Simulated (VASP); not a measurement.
# TaN (Amm2) in VASP: single point with r2SCAN

Aim: the single point of TaN with r2SCAN.

All numbers are computed with VASP 6.6.1; they aren't measurements. Logs are shortened: lines on timing, memory, paths and dates and some standing lists are left out, and cuts for length are marked.

### Step 1. The cell of the first run

The structure is orthorhombic, space group Amm2 (No. 38). Conventional cell: a = 2.883 Å, b = 2.938 Å, c = 5.089 Å, α = 90.00°, β = 90.00°, γ = 90.00°. Within 3.0 Å of Ta (site symmetry mm2) lie 6 N at 2.16 to 2.38 Å and 8 Ta at 2.88 to 2.94 Å. N (site symmetry mm2) has 6 Ta at 2.16 to 2.38 Å and 8 N at 2.88 to 2.94 Å within 3.0 Å.

### Step 2. Single point, r2SCAN (atom 2 (N) moved by (-0.200, +0.000) A along y and z)

Contents of POSCAR:

```
TaN
1.0
    2.9379988584      0.0000000000      0.0000000000
   -1.4689994292      2.5443816477      0.0000000000
    0.0000000000      0.0000000000      2.8830000000
Ta N
1 1
Direct
    0.3333333333      0.6666666667      0.5000000000
   -0.0393022800     -0.0786045600      0.0000000000
```

Contents of INCAR.step1:

```
ALGO = Normal
EDIFF = 1E-4
ENCUT = 520
GGA = PE
ISMEAR = 0
LASPH = T
LCHARG = F
LREAL = F
LWAVE = T
NBANDS = 15
NELM = 100
PREC = Accurate
SIGMA = 0.15
```

Contents of INCAR.step2:

```
ALGO = Normal
EDIFF = 1E-6
ENCUT = 520
ISIF = 2
ISMEAR = 0
ISTART = 1
LASPH = T
LCHARG = F
LMIXTAU = T
LREAL = F
LWAVE = F
METAGGA = R2SCAN
NBANDS = 15
NELM = 100
PREC = Accurate
SIGMA = 0.15
```

Contents of KPOINTS:

```
k-points
0
Gamma
  18 18 16
```

Potentials or basis: VASP PAW PBE potentials, release 64 (Ta_pv, N).

Command:

```bash
$ cat potpaw_PBE.64/Ta_pv/POTCAR potpaw_PBE.64/N/POTCAR > POTCAR
$ cp INCAR.step1 INCAR
$ mpirun -np 1 vasp_std > vasp.out
$ cp INCAR.step2 INCAR
$ mpirun -np 1 vasp_std > vasp.out
```

OUTCAR:

```text
EDIFF = 1E-6
   ENCUT = 520
   ISIF = 2
   ISMEAR = 0
   ISTART = 1
   LASPH = T
   LREAL = F
   METAGGA = R2SCAN
   NELM = 100
   PREC = Accurate

 ion  position               nearest neighbor table
   1  0.333  0.667  0.500-   2 2.16   2 2.16   2 2.16   2 2.16   2 2.38   2 2.38
   2  0.961  0.921  0.000-   1 2.16   1 2.16   1 2.16   1 2.16   1 2.38   1 2.38

  LATTYP: Found a hexagonal cell.
 ALAT       =     2.9379988584
 C/A-ratio  =     0.9812801635

  Lattice vectors:

 A1 = (   2.9379988584,   0.0000000000,   0.0000000000)
 A2 = (  -1.4689994292,   2.5443816477,   0.0000000000)
 A3 = (   0.0000000000,   0.0000000000,   2.8830000000)

Analysis of symmetry for initial positions (statically):
=====================================================================
 Subroutine PRICEL returns:
 Original cell was already a primitive cell.

 Routine SETGRP: Setting up the symmetry group for a
 hexagonal supercell.

 Subroutine GETGRP returns: Found  4 space group operations
 (whereof  4 operations were pure point group operations)
 out of a pool of 24 trial point group operations.

The static configuration has the point symmetry C_2v.

Analysis of symmetry for dynamics (positions and initial velocities):
=====================================================================
 Subroutine PRICEL returns:
 Original cell was already a primitive cell.

 Routine SETGRP: Setting up the symmetry group for a
 hexagonal supercell.

 Subroutine GETGRP returns: Found  4 space group operations
 (whereof  4 operations were pure point group operations)
 out of a pool of 24 trial point group operations.

The dynamic configuration has the point symmetry C_2v.

 Subroutine INISYM returns: Found  4 space group operations
 (whereof  4 operations are pure point group operations),
 and found     1 'primitive' translations

----------------------------------------------------------------------------------------

                                     Primitive cell

  volume of cell :      21.5516

  direct lattice vectors                    reciprocal lattice vectors
     2.937998858  0.000000000  0.000000000     0.340367729  0.196511400  0.000000000
    -1.468999429  2.544381648  0.000000000     0.000000000  0.393022800  0.000000000
     0.000000000  0.000000000  2.883000000     0.000000000  0.000000000  0.346860909

  length of vectors
     2.937998858  2.937998858  2.883000000     0.393022800  0.393022800  0.346860909

  position of ions in fractional coordinates (direct lattice)
     0.333333333  0.666666667  0.500000000
     0.960697720  0.921395440  0.000000000

  ion indices of the primitive-cell ions
   primitive index   ion index
                 1           1
                 2           2

----------------------------------------------------------------------------------------

 KPOINTS: k-points

Automatic generation of k-mesh.
 Grid dimensions read from file:
 generate k-points for:   18   18   16

 Generating k-lattice:

  Cartesian coordinates                     Fractional coordinates (reciprocal lattice)
     0.018909318  0.010917300  0.000000000     0.055555556 -0.000000000  0.000000000
     0.000000000  0.021834600  0.000000000     0.000000000  0.055555556  0.000000000
     0.000000000  0.000000000  0.021678807     0.000000000  0.000000000  0.062500000

  Length of vectors
     0.021834600  0.021834600  0.021678807

  Shift w.r.t. Gamma in fractional coordinates (k-lattice)
     0.000000000  0.000000000  0.000000000

 Subroutine IBZKPT returns following result:
 ===========================================

 Found    819 irreducible k-points:

 Following reciprocal coordinates:
            Coordinates               Weight
  0.000000  0.000000  0.000000      1.000000
  0.055556  0.000000  0.000000      4.000000
  0.000000  0.055556  0.000000      2.000000
  0.111111  0.000000  0.000000      4.000000
  0.000000  0.111111  0.000000      2.000000
  0.166667  0.000000  0.000000      4.000000
[... 16 lines left out ...]
 -0.055556  0.166667  0.000000      4.000000
 -0.166667  0.111111  0.000000      4.000000
 [... further k-points ...]
   k-points           NKPTS =    819   k-points in BZ     NKDIM =    819   number of bands    NBANDS=     15
   number of dos      NEDOS =    301   number of ions     NIONS =      2
   total plane-waves  NPLWV =  13824
   dimension x,y,z NGX =    24 NGY =   24 NGZ =   24
   dimension x,y,z NGXF=    48 NGYF=   48 NGZF=   48
   ions per type =               1   1
   NGX,Y,Z   is equivalent  to a cutoff of  13.58, 13.58, 13.84 a.u.
   NGXF,Y,Z  is equivalent  to a cutoff of  27.16, 27.16, 27.68 a.u.
 SYSTEM =  unknown system
   PREC   = accura    normal or accurate (medium, high low for compatibility)
   ISTART =      1    job   : 0-new  1-cont  2-samecut
   ICHARG =      0    charge: 1-file 2-atom 10-const
   ISPIN  =      1    spin polarized calculation?
   LNONCOLLINEAR =      F non collinear calculations
   LSORBIT =      F    spin-orbit coupling
   LASPH  =      T    aspherical Exc in radial PAW
   ENCUT  =  520.0 eV  38.22 Ry    6.18 a.u.   5.46  5.46  5.36*2*pi/ulx,y,z
   NELM   =    100;   NELMIN=  2; NELMDL=  0     # of ELM steps
   EDIFF  = 0.1E-05   stopping-criterion for ELM
   LREAL  =      F    real-space projection
   EDIFFG = 0.1E-04   stopping-criterion for IOM
   NSW    =      0    number of steps for IOM
   IBRION =     -1    ionic relax: 0-MD 1-quasi-New 2-CG
   NFREE  =      0    steps in history (QN), initial steepest desc. (CG)
   ISIF   =      2    stress and relaxation
   ISYM   =      2    0-nonsym 1-usesym 2-fastsym
   POTIM  = 0.5000    time-step for ionic-motion
   TEBEG  =    0.0;   TEEND  =   0.0 temperature during run
   PSTRESS=    0.0 pullay stress
   NELECT =      16.0000    total number of electrons
   NUPDOWN=      -1.0000    fix difference up-down
   EMIN   =  10.00;   EMAX   =-10.00  energy-range for DOS
   EFERMI =   0.00;   METHOD = LEGACY
   ISMEAR =     0;   SIGMA  =   0.15  broadening in eV -4-tet -1-fermi 0-gaus
   EFERMI_NEDOS =   21; number of points for ismear=-14 and -15
   IALGO  =     38    algorithm
   IMIX   =      4    mixing-type and parameters
     AMIX     =   0.40;   BMIX     =  1.00
     AMIX_MAG =   1.60;   BMIX_MAG =  1.00
  volume/ion in A,a.u.               =      10.78        72.72
  Fermi-wavevector in a.u.,A,eV,Ry     =   1.482366  2.801265 29.897546  2.197408
  Thomas-Fermi vector in A             =   2.596161
   LORBIT       =      0    0 simple, 1 ext, 2 COOP (PROOUT), +10 PAW based schemes
   METAGGA = R2SCAN    functional components
   LHFCALC =     F    Hartree Fock is set to
   AEXX    =    0.0000 exact exchange contribution
   IVDW    =     0    specifies the selected vdW correction
   LEPSILON=     F    determine dielectric tensor
   LRPA    =     F    only Hartree local field effects (RPA)
 non-spin polarized calculation
 Gauss-broadening in eV      SIGMA  =   0.15
  energy-cutoff  :      520.00
  volume of cell :       21.55
 maximum number of plane-waves:       605
 NGX is ok and might be reduce to    24

 number of electron      16.0000000 magnetization

 Free energy of the ion-electron system (eV)
  ---------------------------------------------------
  ext. energy  EPLUGINS =         0.00000000
  ---------------------------------------------------
  free energy    TOTEN  =       -60.14772208 eV

  energy without entropy =      -60.14648715  energy(sigma->0) =      -60.14710461

 E-fermi :   8.3018     XC(G=0): -14.3375

 val. band max:        8.2949589077   @ k =  -0.1111   0.0556   0.4375
 cond. band min:       8.3039496498   @ k =   0.0000   0.0556   0.3750
 fundamental gap:      0.0089907421
 Fermi energy:         8.3017941646

 k-point     1 :       0.0000    0.0000    0.0000
  band No.  band energies     occupation
      1     -27.9214      2.00000
      2     -27.6584      2.00000
      3     -27.6528      2.00000
      4     -10.6037      2.00000
      5       3.0438      2.00000
      6       3.6883      2.00000
      7       4.1079      2.00000
      8       5.0211      2.00000
      9      10.0404      0.00000
     10      10.9304      0.00000
     11      12.1662      0.00000
     12      12.7324      0.00000
     13      13.4332      0.00000
     14      18.8750      0.00000
     15      22.2643      0.00000

 k-point     2 :       0.0556    0.0000    0.0000
  band No.  band energies     occupation
      1     -27.9168      2.00000
      2     -27.6903      2.00000
      3     -27.6643      2.00000
      4     -10.5341      2.00000
      5       3.0064      2.00000
      6       3.5687      2.00000
      7       4.1871      2.00000
      8       4.9027      2.00000
      9      10.2445      0.00000
     10      10.8421      0.00000
     11      12.2355      0.00000
     12      12.7661      0.00000
     13      13.4595      0.00000
     14      18.8750      0.00000
     15      22.3150      0.00000

 k-point     3 :       0.0000    0.0556    0.0000
  band No.  band energies     occupation
      1     -27.9173      2.00000
      2     -27.6923      2.00000
      3     -27.6601      2.00000
      4     -10.5469      2.00000
      5       2.9484      2.00000
      6       3.7286      2.00000
      7       4.0955      2.00000
      8       4.9618      2.00000
      9      10.2369      0.00000
     10      10.9664      0.00000
     11      12.1349      0.00000
     12      12.7464      0.00000
     13      13.3598      0.00000
     14      18.8749      0.00000
     15      22.0239      0.00000

 k-point     4 :       0.1111    0.0000    0.0000
  band No.  band energies     occupation
      1     -27.9035      2.00000
      2     -27.7921      2.00000
      3     -27.6860      2.00000
      4     -10.3328      2.00000
      5       2.6732      2.00000
      6       3.5113      2.00000
      7       4.4137      2.00000
      8       4.5852      2.00000
      9      10.4454      0.00000
     10      10.9148      0.00000
     11      12.2822      0.00000
     12      12.9885      0.00000
     13      13.5662      0.00000
     14      18.8751      0.00000
     15      22.4127      0.00000
[... 307 lines left out ...]
 k-point    22 :       0.1111    0.0556    0.0000
  band No.  band energies     occupation
      1     -27.8925      2.00000
      2     -27.8781      2.00000
      3     -27.7088      2.00000
      4     -10.1773      2.00000
      5       2.2699      2.00000
      6       3.6795      2.00000
      7       4.4473      2.00000
      8       4.5774      2.00000
      9      10.5128      0.00000
     10      11.2461      0.00000
     11      12.0484      0.00000
     12      13.1495      0.00000
     13      13.5466      0.00000
     14      18.8749      0.00000
     15      21.9838      0.00000

 k-point    23 :      -0.0556    0.1667    0.0000
  band No.  band energies     occupation
      1     -27.8939      2.00000
      2     -27.8752      2.00000
      3     -27.7055      2.00000
      4     -10.2166      2.00000
      5       2.2870      2.00000
      6       3.8393      2.00000
      7       4.4203      2.00000
      8       4.5958      2.00000
      9      10.7933      0.00000
     10      11.2267      0.00000
     11      11.9495      0.00000
     12      12.9164      0.00000
     13      13.3444      0.00000
     14      18.8746      0.00000
     15      21.5385      0.00000

 k-point    24 :      -0.1667    0.1111    0.0000
  band No.  band energies     occupation
      1     -27.8902      2.00000
      2     -27.8880      2.00000
      3     -27.7080      2.00000
      4     -10.1200      2.00000
      5       2.3284      2.00000
      6       3.5266      2.00000
      7       4.2310      2.00000
      8       4.6048      2.00000
      9      10.1445      0.00000
     10      11.3116      0.00000
     11      12.3427      0.00000
     12      13.3251      0.00000
     13      13.8146      0.00000
     14      18.8753      0.00000
     15      22.8310      0.00000

 [... further k-points ...]

------------------------ aborting loop because EDIFF is reached ----------------------------------------

  FORCE on cell =-STRESS in cart. coord.  units (eV):
  Direction    XX          YY          ZZ          XY          YZ          ZX
  --------------------------------------------------------------------------------------
  -------------------------------------------------------------------------------------
  Total        0.7597656      0.4446592      1.2841014      0.0000000      0.0000000      0.0000000
  in kB       56.4822076     33.0566901     95.4621908      0.0000000      0.0000000      0.0000000
  external PRESSURE =      61.6670295 kB  Pullay stress =       0.0000000 kB

 VOLUME and BASIS-vectors are now :
 -----------------------------------------------------------------------------
  energy-cutoff  :      520.00
  volume of cell :       21.55
      direct lattice vectors                 reciprocal lattice vectors
     2.937998858  0.000000000  0.000000000     0.340367729  0.196511400  0.000000000
    -1.468999429  2.544381648  0.000000000     0.000000000  0.393022800  0.000000000
     0.000000000  0.000000000  2.883000000     0.000000000  0.000000000  0.346860909

 POSITION                                       TOTAL-FORCE (eV/Angst)
 -----------------------------------------------------------------------------------
     -0.00000      1.69625      1.44150        -0.000000     -2.339667      0.000000
      1.46900      2.34438      0.00000         0.000000      2.339667      0.000000
 -----------------------------------------------------------------------------------
    total drift:                                0.000001     -0.000202     -0.000000

  FREE ENERGIE OF THE ION-ELECTRON SYSTEM (eV)
  ---------------------------------------------------
  free  energy   TOTEN  =       -60.1477220801 eV

  energy  without entropy=      -60.1464871472  energy(sigma->0) =      -60.14710461
```

Wall time 14 min (1 thread of Intel Xeon 8259CL, shared host); peak memory 0.38 GiB.

What came out:

| Item | Value |
| --- | --- |
| Free energy | -60.1477 eV |
| Pressure | 6.2 GPa |
| Largest force | 2.340 eV/Å |
| Band gap on the k mesh | zero (bands 8 and 9 overlap by 0.44 eV) |

Forces on the atoms (eV/Å):
```
Ta   0.000 -2.340  0.000
N    0.000  2.340  0.000
```

Caveat: the cell differs from its parent crystal (atom 2 (N) moved by (-0.200, +0.000) A along y and z); the stress differs along the axes, from 3 to 10 GPa; the PAW data sets were made with another functional, which shifts forces and pressure a little; spin-orbit coupling is left out, which moves the levels of the heavy elements.
